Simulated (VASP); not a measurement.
Write the native input for VASP 6.6.1 that does the following.

```
Task                   : single point
Functional             : PBE
Potentials or basis    : VASP PAW PBE potentials, release 64 (As, Se)
Cutoff                 : 500 eV
k mesh                 : 5 × 5 × 5
Occupations            : gaussian, width 0.2 eV
Spin                   : no spin polarisation
Dipole correction      : no
Further INCAR settings : ALGO = Normal; EDIFF = 1e-06; NBANDS = 21
```

The structure of As4Se lies in POSCAR:

```
As4Se
1.0
   -2.2762973288      2.2762973288      5.5164516679
    2.2762973288     -2.2762973288      5.5164516679
    2.2762973288      2.2762973288     -5.5164516679
As Se
4 1
Direct
    0.6294375474      0.6294375474      0.0000000000
    0.7500000000      0.2500000000      0.5000000000
    0.2500000000      0.7500000000      0.5000000000
    0.3705624526      0.3705624526      0.0000000000
    0.0000000000      0.0000000000      0.0000000000
```

The cell was generated, and may not be a known phase.

These files were run (other wordings do the same):

INCAR

```
PREC = Accurate ; ENCUT = 500
EDIFF = 1E-6 ; ISMEAR = 0
SIGMA = 0.2 ; LREAL = F
LASPH = T ; NELM = 120
ALGO = Normal ; ISIF = 2
LWAVE = F ; LCHARG = F
GGA = PE ; NBANDS = 21
GGA_COMPAT = F
```

KPOINTS

```
Automatic mesh
0
Gamma
  5 5 5
```

Potentials or basis: VASP PAW PBE potentials, release 64 (As, Se).

Launch:

```sh
$ cat potpaw_PBE.64/As/POTCAR potpaw_PBE.64/Se/POTCAR > POTCAR
$ mpirun -np 1 vasp_std > vasp.out
```

It gave:

```yaml
Pressure: -0.5 GPa
Largest_force: 0.014 eV/Å
Band_gap_on_the_k_mesh: zero (bands 13 and 14 overlap by 1.22 eV)
```

It took 48 s on 1 thread of Intel Xeon 8481C, with other jobs on the host, peak memory 0.33 GiB.
